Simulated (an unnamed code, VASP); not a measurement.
# Two plane-wave programs on CaHfO

```
Ca Hf O
1.0
     3.57474    0.00000    0.00000
     0.00000    3.57474    0.00000
     0.00000    0.00000    4.25347
Ca Hf O
1 1 1
Cartesian
  0.0000 0.0000 0.0000
  1.7874 1.7874 2.1267
  1.7874 1.7874 0.0000
```

Alike in both runs: functional PBE; k mesh 6 × 6 × 4; occupations gaussian, width 0.1 eV; no spin polarisation.

The unnamed code relaxed the structure, and its values are those at the end. VASP's run is a single point on that final structure, the one shown.

|  | VASP | unnamed code |
| --- | --- | --- |
| version | VASP 6.6.1 | unnamed code |
| potentials or method | VASP PAW PBE potentials, release 64 (Ca_sv, Hf_pv, O) | scalar-relativistic, plane waves, PAW |
| plane-wave cutoff (eV) | 520 | 420 |
| valence electrons in the cell | 26 | 42 |

|  | VASP | unnamed code | unnamed code less VASP |
| --- | --- | --- | --- |
| gap on the k mesh at the Fermi level (eV) | none | none | - |
| pressure (GPa) | -0.4 | 0.0 | +0.44 |

A gap of «none» marks a metal or a gap that the smearing closes. With one functional, cell and mesh, what is left measures potentials, basis and numerics. VASP's potentials hold 26 valence electrons a cell and the unnamed code's 42, so a difference there can come from the potentials and not from the codes.

The k mesh is coarse, so the values compare programs but aren't converged. Neither program's run includes spin-orbit coupling.

Cost of the runs:

|  | unnamed code | VASP |
| --- | --- | --- |
| wall time | 2.8 s | not given |
| run on | 1 thread | 1 core |
| processor | Intel Xeon 6975P-C (Granite Rapids) | virtual AMD Turin |
| launch command | `dft run input.yaml --threads 1 --pin off --max-ram 2560MiB --backend cpu --events-out ev --progress --plain --runs-dir out` | `mpirun -np 1 vasp_std > vasp.out` |

Each time is that of a single run on a host shared with other jobs, which can slow it. The unnamed code's time covers its whole relaxation, of 2 steps. The unnamed code was a development build.
